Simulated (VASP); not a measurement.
## C30O (a cell with a defect): single point with PBE

The system is C30O (a cell with a defect).

```
C O
1.0
    -3.57162    3.57162    3.57162
     3.57162   -3.57162    3.57162
     3.57162    3.57162   -3.57162
C O
30 1
Direct
  0.00096 0.99971 0.00167
  0.00061 0.25160 0.75010
  0.99728 0.49873 0.49419
  0.00039 0.74521 0.24934
  0.24933 0.99992 0.74928
  0.24831 0.25105 0.49562
  0.24809 0.74379 0.99835
  0.50358 0.01020 0.50408
  0.49316 0.24793 0.24914
  0.49455 0.49895 0.00145
  0.50304 0.75424 0.76065
  0.74928 0.99890 0.25040
  0.74901 0.25127 0.00199
  0.74825 0.50000 0.75033
  0.75957 0.75367 0.50460
  0.00107 0.00123 0.75173
  0.99718 0.24844 0.49620
  0.97917 0.49642 0.24755
  0.99779 0.74580 0.99822
  0.24949 0.99777 0.50005
  0.24654 0.22986 0.24684
  0.24579 0.49716 0.98030
  0.24859 0.75042 0.74351
  0.49977 0.99312 0.24961
  0.49512 0.24782 0.99883
  0.49900 0.50016 0.74816
  0.75059 0.00137 0.00216
  0.75069 0.25175 0.75163
  0.74251 0.49923 0.50083
  0.74714 0.74965 0.25053
  0.51927 0.76994 0.52029
```

```yaml
Program: VASP 6.6.1
Task: single point
Functional: PBE
Potentials_or_basis: VASP PAW PBE potentials, release 64 (C, O)
Cutoff: 520 eV
k_mesh: 1 × 1 × 1, shifted
Occupations: fermi-dirac, width 0.01 eV
Spin: no spin polarisation
```

```json
{"Pressure": "2.8 GPa", "Largest force": "0.034 eV/Å"}
```

Forces on the atoms (eV/Å):
```
C   -0.006 -0.012 -0.011
C   -0.005 -0.006 -0.005
C    0.005  0.000 -0.003
C   -0.003  0.004  0.005
C    0.001 -0.009  0.002
C    0.011  0.000 -0.001
C    0.003 -0.003  0.006
C    0.005 -0.030  0.003
C   -0.006  0.005  0.009
C   -0.001  0.004  0.003
C    0.002  0.004 -0.031
C   -0.002  0.003  0.000
C   -0.003 -0.001 -0.006
C    0.001  0.000 -0.002
C   -0.029  0.008  0.006
C    0.012  0.008  0.011
C   -0.001 -0.005  0.002
C   -0.023  0.018  0.010
C   -0.005  0.007 -0.001
C   -0.002 -0.005  0.006
C    0.013 -0.030  0.009
C    0.007  0.013 -0.022
C    0.005 -0.001 -0.009
C    0.002 -0.007  0.002
C    0.004 -0.001 -0.004
C    0.006  0.006 -0.004
C    0.001  0.004  0.011
C    0.006  0.012  0.003
C   -0.007  0.001  0.000
C    0.001  0.001 -0.003
O    0.006  0.011  0.014
```

Stress tensor (GPa, compression positive):
```
2.82 2.00 1.95
2.00 2.79 1.98
1.95 1.98 2.84
```

Levels at points of the mesh, in eV from the Fermi level:
```tsv
k point	band 61	band 62	band 63	band 64	band 65	band 66
(0.25, 0.25, 0.25)	-3.87	-2.43	-0.02	0.02	0.59	2.86
```

Run time: 75 s on 1 thread of Intel Xeon 8481C, on a shared host, peak memory 0.3 GiB.

Caveat: the k points lie up to 1.24 Å⁻¹ apart, too coarse for converged energies, forces and pressures.
